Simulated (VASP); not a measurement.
GaN: single point with LDA

Crystal: GaN.

```
Ga N
1.0
     0.00000    2.22770    2.22770
     2.22770    0.00000    2.22770
     2.22770    2.22770    0.00000
Ga N
1 1
Direct
  0.00000 0.00000 0.00000
  0.75000 0.75000 0.75000
```

```json
{"Program": "VASP 6.6.1", "Task": "single point", "Functional": "LDA", "Potentials or basis": "VASP PAW LDA potentials, release 64 (Ga_d, N)", "Cutoff": "600 eV", "k mesh": "10 × 10 × 10", "Occupations": "gaussian, width 0.02 eV", "Spin": "no spin polarisation", "Dipole correction": "no", "Further INCAR settings": "ALGO = Normal; EDIFF = 1e-06; NBANDS = 16"}
```

```yaml
Pressure: 1.0 GPa
Band_gap_on_the_k_mesh: 1.97 eV
```

Levels at points of the mesh, in eV from the valence-band top:
```tsv
k point	band 6	band 7	band 8	band 9	band 10	band 11	band 12	band 13
(0.00, 0.00, 0.00)	-13.24	0.00	0.00	0.00	1.97	10.33	10.33	10.33
(0.50, 0.00, 0.00)	-11.86	-7.35	-1.02	-1.02	4.78	8.77	10.38	10.38
(0.50, 0.50, 0.00)	-11.38	-6.35	-2.86	-2.86	3.26	6.69	11.75	14.12
```

Wall time 28 s on 1 thread of Intel Xeon 8481C (shared host), peak memory 0.16 GiB.
